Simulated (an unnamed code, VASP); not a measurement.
MoS2 in VASP and in the unnamed code

INCAR

```
PREC     = Accurate       # precision mode
ENCUT    = 400            # plane-wave cutoff, eV
EDIFF    = 1E-6           # SCF threshold, eV
ISMEAR   = 0              # smearing method
SIGMA    = 0.04           # smearing width, eV
LREAL    = F              # projectors in reciprocal space
LASPH    = T              # aspherical terms in the spheres
NELM     = 120            # most SCF steps
ALGO     = Normal         # electronic algorithm
ISIF     = 2              # what is computed and relaxed
LWAVE    = F              # write WAVECAR
LCHARG   = F              # write CHGCAR
LDIPOL   = T            
IDIPOL   = 3            
DIPOL    = 0.5 0.5 0.624
GGA      = PS             # functional
IVDW     = 13             # dispersion correction
NBANDS   = 49             # bands
GGA_COMPAT= F            
NELMDL   = -8
```

KPOINTS

```
Automatic mesh
0
Gamma
  9 9 1
```

Contents of POSCAR:

```
MoS2
1.0
    0.0000000284      5.4129525108      0.0000000000
   -4.6877543980     -2.7064762308      0.0000000000
    0.0000000000      0.0000000000     24.4730624606
S Mo
6 3
Direct
    0.3332443013      0.8332409973      0.5595032220
   -0.0000033040      0.1667556987      0.5595032220
    0.6667590027      0.5000033040      0.5595032220
    0.3332830589      0.8334232296      0.6878676914
    0.0001401707      0.1667169411      0.6878676914
    0.6665767704      0.4998598293      0.6878676914
    0.6667431256      0.1666430542      0.6242273935
    0.3333569458      0.5001000715      0.6242273935
   -0.0001000715      0.8332568744      0.6242273935
```

Input for the unnamed code:

```yaml
crystal:
  lattice:
    - [2.84e-08, 5.4129525108, 0.0]
    - [-4.687754398, -2.7064762308, 0.0]
    - [0.0, 0.0, 24.4730624606]
  atoms:
    - { symbol: S, position: [0.3332443013, 0.8332409973, 0.559503222] }
    - { symbol: S, position: [-3.304e-06, 0.1667556987, 0.559503222] }
    - { symbol: S, position: [0.6667590027, 0.500003304, 0.559503222] }
    - { symbol: Mo, position: [0.6667431256, 0.1666430542, 0.6242273935] }
    - { symbol: Mo, position: [0.3333569458, 0.5001000715, 0.6242273935] }
    - { symbol: Mo, position: [-0.0001000715, 0.8332568744, 0.6242273935] }
    - { symbol: S, position: [0.3332830589, 0.8334232296, 0.6878676914] }
    - { symbol: S, position: [0.0001401707, 0.1667169411, 0.6878676914] }
    - { symbol: S, position: [0.6665767704, 0.4998598293, 0.6878676914] }
basis:
  ecutwfc: 420
kpoints:
  mp_grid: { grid: [9, 9, 1] }
hamiltonian:
  xc: pbesol
  dispersion: d4
  pseudopotentials: { kind: paw, paw: { folder: soft_1 } }
scf:
  occupations: { method: gaussian, width: 0.04 }
  n_extra_bands: 9
  max_iter: 160
output:
  forces: true
  eigenvalues: true
efield:
  axis: 3
  dipole_correction: true
```

Alike in both runs: task single point; functional PBEsol; dispersion D4; k mesh 9 × 9 × 1; occupations gaussian, width 0.04 eV; no spin polarisation.

```csv
,VASP,unnamed code
version,VASP 6.6.1,unnamed code
potentials or method,"VASP PAW PBE potentials, release 64 (S, Mo_sv)","scalar-relativistic, plane waves, PAW"
plane-wave cutoff (eV),400,420
valence electrons in the cell,78,78
```

|  | VASP | unnamed code | unnamed code less VASP |
| --- | --- | --- | --- |
| gap on the k mesh at the Fermi level (eV) | 1.88 | 1.88 | -0.005 |
| least direct gap on the mesh (eV) | 1.88 | 1.88 | -0.005 |
| rms of the force components (eV/Å) | 0.189 | 0.189 | +0.0005 |

VASP's potentials were made for PBE, not for PBEsol, and the unnamed code warns of the same on its side.

Cost of the runs:

- unnamed code: 17 s of wall time on 2 threads of an AMD EPYC 7R13 (Zen 3), started by `dft run input.yaml --threads 2 --pin off --max-ram 22528MiB --backend cpu --events-out ev --progress --plain --runs-dir out`.

Each run was timed once on a shared host, so it is rough. A time includes anything else that the run computed. The unnamed code was a development build.
